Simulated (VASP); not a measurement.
# BeS (R3m) in VASP: a series of runs

The runs below take BeS through single point, with PBE.

Program: VASP 6.6.1. These are calculated values, not measurements. Logs are shortened: lines on timing, memory, paths and dates and some standing lists are left out, and cuts for length are marked.

## 1. The cell of the first run

The structure is trigonal, space group R3m (No. 160). Conventional cell: a = 3.339 Å, b = 3.339 Å, c = 8.529 Å, α = 90.00°, β = 90.00°, γ = 120.00°. Within 2.7 Å of Be (site symmetry 3m) lie 4 S at 2.06 to 2.11 Å. Within 2.7 Å of S (site symmetry 3m) lie 4 Be at 2.06 to 2.11 Å.

## 2. Single point, PBE (epitaxial 111 strain -3.0%)

File INCAR:

```
SYSTEM = BeS
PREC = Accurate
ENCUT = 520
EDIFF = 1E-6
ISMEAR = -1
SIGMA = 0.02
LREAL = .False.
LASPH = .True.
NELM = 100
ALGO = Normal
ISIF = 2
LWAVE = .False.
LCHARG = .False.
GGA = PE
NBANDS = 11
```

File KPOINTS:

```
Automatic mesh
0
Gamma
  10 10 10
  0 0 0
```

File POSCAR:

```
BeS
1.0
    0.0672913060      2.4285683494      2.4285683494
    2.4285683494      0.0672913060      2.4285683494
    2.4285683494      2.4285683494      0.0672913060
Be S
1 1
Direct
    0.0015115326      0.0015115326      0.0015115326
    0.2484884674      0.2484884674      0.2484884674
```

Potentials or basis: VASP PAW PBE potentials, release 64 (Be, S).

Command:

```sh
$ cat potpaw_PBE.64/Be/POTCAR potpaw_PBE.64/S/POTCAR > POTCAR
$ mpirun -np 1 vasp_std > vasp.out
```

OUTCAR:

```text
SYSTEM = BeS
   PREC = Accurate
   ENCUT = 520
   EDIFF = 1E-6
   ISMEAR = -1
   LREAL = .False.
   LASPH = .True.
   NELM = 100
   ISIF = 2
   GGA = PE

 ion  position               nearest neighbor table
   1  0.002  0.002  0.002-   2 2.06   2 2.06   2 2.06   2 2.11
   2  0.248  0.248  0.248-   1 2.06   1 2.06   1 2.06   1 2.11

  LATTYP: Found a trigonal (rhomboedric) cell.
 ALAT       =     3.4351734418
 COS(alpha) =     0.5275057249

  Lattice vectors:

 A1 = (   0.0672913060,   2.4285683494,   2.4285683494)
 A2 = (   2.4285683494,   0.0672913060,   2.4285683494)
 A3 = (   2.4285683494,   2.4285683494,   0.0672913060)

Analysis of symmetry for initial positions (statically):
=====================================================================
 Subroutine PRICEL returns:
 Original cell was already a primitive cell.

 Routine SETGRP: Setting up the symmetry group for a
 trigonal (rhombohedral) supercell.

 Subroutine GETGRP returns: Found  6 space group operations
 (whereof  6 operations were pure point group operations)
 out of a pool of 12 trial point group operations.

The static configuration has the point symmetry C_3v.

Analysis of symmetry for dynamics (positions and initial velocities):
=====================================================================
 Subroutine PRICEL returns:
 Original cell was already a primitive cell.

 Routine SETGRP: Setting up the symmetry group for a
 trigonal (rhombohedral) supercell.

 Subroutine GETGRP returns: Found  6 space group operations
 (whereof  6 operations were pure point group operations)
 out of a pool of 12 trial point group operations.

The dynamic configuration has the point symmetry C_3v.

 Subroutine INISYM returns: Found  6 space group operations
 (whereof  6 operations are pure point group operations),
 and found     1 'primitive' translations

----------------------------------------------------------------------------------------

                                     Primitive cell

  volume of cell :      27.4568

  direct lattice vectors                    reciprocal lattice vectors
     0.067291306  2.428568349  2.428568349    -0.214643343  0.208856306  0.208856306
     2.428568349  0.067291306  2.428568349     0.208856306 -0.214643343  0.208856306
     2.428568349  2.428568349  0.067291306     0.208856306  0.208856306 -0.214643343

  length of vectors
     3.435173442  3.435173442  3.435173442     0.365121457  0.365121457  0.365121457

  position of ions in fractional coordinates (direct lattice)
     0.001511533  0.001511533  0.001511533
     0.248488467  0.248488467  0.248488467

  ion indices of the primitive-cell ions
   primitive index   ion index
                 1           1
                 2           2

----------------------------------------------------------------------------------------

 KPOINTS: Automatic mesh

Automatic generation of k-mesh.
 Grid dimensions read from file:
 generate k-points for:   10   10   10

 Generating k-lattice:

  Cartesian coordinates                     Fractional coordinates (reciprocal lattice)
    -0.021464334  0.020885631  0.020885631     0.100000000  0.000000000  0.000000000
     0.020885631 -0.021464334  0.020885631     0.000000000  0.100000000  0.000000000
     0.020885631  0.020885631 -0.021464334     0.000000000  0.000000000  0.100000000

  Length of vectors
     0.036512146  0.036512146  0.036512146

  Shift w.r.t. Gamma in fractional coordinates (k-lattice)
     0.000000000  0.000000000  0.000000000

 Subroutine IBZKPT returns following result:
 ===========================================

 Found    116 irreducible k-points:

 Following reciprocal coordinates:
            Coordinates               Weight
  0.000000  0.000000  0.000000      1.000000
  0.100000  0.000000  0.000000      6.000000
  0.200000  0.000000  0.000000      6.000000
  0.300000 -0.000000 -0.000000      6.000000
  0.400000 -0.000000 -0.000000      6.000000
  0.500000 -0.000000 -0.000000      3.000000
[... 16 lines left out ...]
  0.300000  0.300000 -0.000000      6.000000
  0.400000  0.300000  0.000000     12.000000
 [... further k-points ...]
   k-points           NKPTS =    116   k-points in BZ     NKDIM =    116   number of bands    NBANDS=     11
   number of dos      NEDOS =    301   number of ions     NIONS =      2
   total plane-waves  NPLWV =  21952
   dimension x,y,z NGX =    28 NGY =   28 NGZ =   28
   dimension x,y,z NGXF=    56 NGYF=   56 NGZF=   56
   ions per type =               1   1
   NGX,Y,Z   is equivalent  to a cutoff of  13.55, 13.55, 13.55 a.u.
   NGXF,Y,Z  is equivalent  to a cutoff of  27.10, 27.10, 27.10 a.u.
 SYSTEM =  BeS
   PREC   = accura    normal or accurate (medium, high low for compatibility)
   ISTART =      0    job   : 0-new  1-cont  2-samecut
   ICHARG =      2    charge: 1-file 2-atom 10-const
   ISPIN  =      1    spin polarized calculation?
   LNONCOLLINEAR =      F non collinear calculations
   LSORBIT =      F    spin-orbit coupling
   LASPH  =      T    aspherical Exc in radial PAW
   ENCUT  =  520.0 eV  38.22 Ry    6.18 a.u.   6.39  6.39  6.39*2*pi/ulx,y,z
   NELM   =    100;   NELMIN=  2; NELMDL= -5     # of ELM steps
   EDIFF  = 0.1E-05   stopping-criterion for ELM
   LREAL  =      F    real-space projection
   EDIFFG = 0.1E-04   stopping-criterion for IOM
   NSW    =      0    number of steps for IOM
   IBRION =     -1    ionic relax: 0-MD 1-quasi-New 2-CG
   NFREE  =      0    steps in history (QN), initial steepest desc. (CG)
   ISIF   =      2    stress and relaxation
   ISYM   =      2    0-nonsym 1-usesym 2-fastsym
   POTIM  = 0.5000    time-step for ionic-motion
   TEBEG  =    0.0;   TEEND  =   0.0 temperature during run
   PSTRESS=    0.0 pullay stress
   NELECT =       8.0000    total number of electrons
   NUPDOWN=      -1.0000    fix difference up-down
   EMIN   =  10.00;   EMAX   =-10.00  energy-range for DOS
   EFERMI =   0.00;   METHOD = LEGACY
   ISMEAR =    -1;   SIGMA  =   0.02  broadening in eV -4-tet -1-fermi 0-gaus
   EFERMI_NEDOS =   21; number of points for ismear=-14 and -15
   IALGO  =     38    algorithm
   IMIX   =      4    mixing-type and parameters
     AMIX     =   0.40;   BMIX     =  1.00
     AMIX_MAG =   1.60;   BMIX_MAG =  1.00
  volume/ion in A,a.u.               =      13.73        92.64
  Fermi-wavevector in a.u.,A,eV,Ry     =   1.085313  2.050944 16.026356  1.177904
  Thomas-Fermi vector in A             =   2.221423
   LORBIT       =      0    0 simple, 1 ext, 2 COOP (PROOUT), +10 PAW based schemes
   GGA     = PE    functional components
[... 5 lines left out ...]
 non-spin polarized calculation
  energy-cutoff  :      520.00
  volume of cell :       27.46
 maximum number of plane-waves:       750
 NGX is ok and might be reduce to    28
   NGX = 13   NGY = 13   NGZ = 13

 number of electron       8.0000001 magnetization

 Free energy of the ion-electron system (eV)
  ---------------------------------------------------
  ext. energy  EPLUGINS =         0.00000000
  ---------------------------------------------------
  free energy    TOTEN  =        -9.96940065 eV

  energy without entropy =       -9.96940065  energy(sigma->0) =       -9.96940065

 E-fermi :   5.1510     XC(G=0):  -9.8897

 val. band max:        4.7036278385   @ k =   0.0000   0.0000   0.0000
 cond. band min:       7.5750507889   @ k =   0.5000   0.5000  -0.0000
 fundamental gap:      2.8714229504
 Fermi energy:         5.1509572177

 k-point     1 :       0.0000    0.0000    0.0000
  band No.  band energies     occupation
      1      -9.3780      2.00000
      2       4.3387      2.00000
      3       4.7036      2.00000
      4       4.7036      2.00000
      5       9.6807      0.00000
      6      10.4253      0.00000
      7      10.4253      0.00000
      8      10.9807      0.00000
      9      17.4800      0.00000
     10      17.4800      0.00000
     11      19.7660      0.00000

 k-point     2 :       0.1000    0.0000    0.0000
  band No.  band energies     occupation
      1      -9.2542      2.00000
      2       3.7986      2.00000
      3       4.2557      2.00000
      4       4.5460      2.00000
      5       9.8554      0.00000
      6      10.5100      0.00000
      7      10.6830      0.00000
      8      11.8248      0.00000
      9      16.8559      0.00000
     10      16.9895      0.00000
     11      19.5978      0.00000

 k-point     3 :       0.2000    0.0000    0.0000
  band No.  band energies     occupation
      1      -8.8996      2.00000
      2       2.1031      2.00000
      3       3.9329      2.00000
      4       4.1918      2.00000
      5      10.0690      0.00000
      6      10.8123      0.00000
      7      11.1715      0.00000
      8      13.4605      0.00000
      9      16.2158      0.00000
     10      16.5760      0.00000
     11      19.1633      0.00000

 k-point     4 :       0.3000   -0.0000   -0.0000
  band No.  band energies     occupation
      1      -8.3769      2.00000
      2       0.3812      2.00000
      3       3.6242      2.00000
      4       3.8333      2.00000
      5      10.0974      0.00000
      6      11.0538      0.00000
      7      11.3746      0.00000
      8      14.8543      0.00000
      9      16.6221      0.00000
     10      17.1937      0.00000
     11      19.0066      0.00000
[... 239 lines left out ...]
 k-point    22 :      -0.2000    0.2000    0.0000
  band No.  band energies     occupation
      1      -8.1899      2.00000
      2       0.6823      2.00000
      3       2.1675      2.00000
      4       3.7537      2.00000
      5      10.7519      0.00000
      6      11.5234      0.00000
      7      12.0355      0.00000
      8      13.5211      0.00000
      9      15.0221      0.00000
     10      19.6249      0.00000
     11      20.6960      0.00000

 k-point    23 :       0.3000    0.3000   -0.0000
  band No.  band energies     occupation
      1      -8.0837      2.00000
      2       1.0504      2.00000
      3       2.3347      2.00000
      4       2.6880      2.00000
      5       8.6066      0.00000
      6      10.5714      0.00000
      7      14.3209      0.00000
      8      14.4531      0.00000
      9      17.2792      0.00000
     10      19.3597      0.00000
     11      22.3827      0.00000

 k-point    24 :       0.4000    0.3000    0.0000
  band No.  band energies     occupation
      1      -7.6761      2.00000
      2       0.2966      2.00000
      3       2.1025      2.00000
      4       2.1345      2.00000
      5       8.5299      0.00000
      6      10.5353      0.00000
      7      14.7772      0.00000
      8      15.1265      0.00000
      9      18.7419      0.00000
     10      20.0852      0.00000
     11      21.7185      0.00000

 [... further k-points ...]
[... 5 lines left out ...]
  --------------------------------------------------------------------------------------
  -------------------------------------------------------------------------------------
  Total        0.9677841      0.9677841      0.9677841     -0.4416086     -0.4416086     -0.4416086
  in kB       56.4728085     56.4728085     56.4728085    -25.7690531    -25.7690531    -25.7690531
  external PRESSURE =      56.4728085 kB  Pullay stress =       0.0000000 kB

 VOLUME and BASIS-vectors are now :
 -----------------------------------------------------------------------------
  energy-cutoff  :      520.00
  volume of cell :       27.46
      direct lattice vectors                 reciprocal lattice vectors
     0.067291306  2.428568349  2.428568349    -0.214643343  0.208856306  0.208856306
     2.428568349  0.067291306  2.428568349     0.208856306 -0.214643343  0.208856306
     2.428568349  2.428568349  0.067291306     0.208856306  0.208856306 -0.214643343

 POSITION                                       TOTAL-FORCE (eV/Angst)
 -----------------------------------------------------------------------------------
      0.00744      0.00744      0.00744         0.009167      0.009167      0.009167
      1.22366      1.22366      1.22366        -0.009167     -0.009167     -0.009167
 -----------------------------------------------------------------------------------
    total drift:                               -0.000020     -0.000020     -0.000020

  FREE ENERGIE OF THE ION-ELECTRON SYSTEM (eV)
  ---------------------------------------------------
  free  energy   TOTEN  =        -9.9694006537 eV

  energy  without entropy=       -9.9694006537  energy(sigma->0) =       -9.96940065
```

Run time: 30 s. Hardware: 1 thread of Intel Xeon 6975P-C, shared host; peak memory 0.17 GiB.

What came out:

- Free energy: -9.9694 eV
- Pressure: 5.6 GPa
- Largest force: 0.016 eV/Å
- Band gap on the k mesh: 2.87 eV, indirect (least direct gap 4.98 eV)

Forces in eV/Å, atoms in the order of the input:
```
Be   0.009  0.009  0.009
S   -0.009 -0.009 -0.009
```

Caveat: the cell differs from its parent crystal (epitaxial 111 strain -3.0%). A k mesh can miss the band edges.

[end of part 1 of 2]
